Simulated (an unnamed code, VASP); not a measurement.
## Two plane-wave programs on PtSe2

```
CELL_PARAMETERS angstrom
3.73002 0.00000 0.00000
-1.86501 3.23029 0.00000
0.00000 0.00000 5.22496
ATOMIC_POSITIONS crystal
Pt 0.00000 0.00000 0.00000
Se 0.33333 0.66667 0.24791
Se 0.66667 0.33333 0.75209
```

Alike in both runs: task relaxation of cell and atoms; functional r2SCAN; dispersion D3(BJ); k mesh 15 × 15 × 8; occupations fermi-dirac, width 0.15 eV; no spin polarisation.

```csv
,VASP,unnamed code
version,VASP 6.6.1,unnamed code
potentials or method,"VASP PAW PBE potentials, release 64 (Pt, Se)","scalar-relativistic, plane waves, PAW"
plane-wave cutoff (eV),600,500
valence electrons in the cell,22,50
```

The unnamed code gave:

```
gap on the k mesh at the Fermi level, each at its own relaxed structure (eV)  : none
relaxed volume (Å³/atom)                                                      : 20.74
relaxed length of the cell vector where the two differ most in proportion (Å) : 5.143
```

Task: Estimate VASP's values.

Result: gap on the k mesh at the Fermi level, each at its own relaxed structure (eV): none; relaxed volume (Å³/atom): 20.71; relaxed length of the cell vector where the two differ most in proportion (Å): 5.127.

VASP's potentials were made for PBE, not for r2SCAN. A gap of «none» marks a metal or a gap that the smearing closes. VASP's potentials hold 22 valence electrons a cell and the unnamed code's 50, so a difference there can come from the potentials and not from the codes. The unnamed code's warnings: dispersion damping borrowed.

Neither program's run includes spin-orbit coupling.

Cost of the runs:

- unnamed code: 284 s of wall time on 2 threads of an AMD EPYC (Zen 3), started by `dft run input.yaml --threads 2 --pin off --max-ram 5120MiB --backend cpu --events-out ev --progress --plain --runs-dir out`.

Each time is that of a single run on a host shared with other jobs, which can slow it. The unnamed code's time covers its whole relaxation, of 6 steps. The unnamed code was a development build. These times show the scale of the cost.
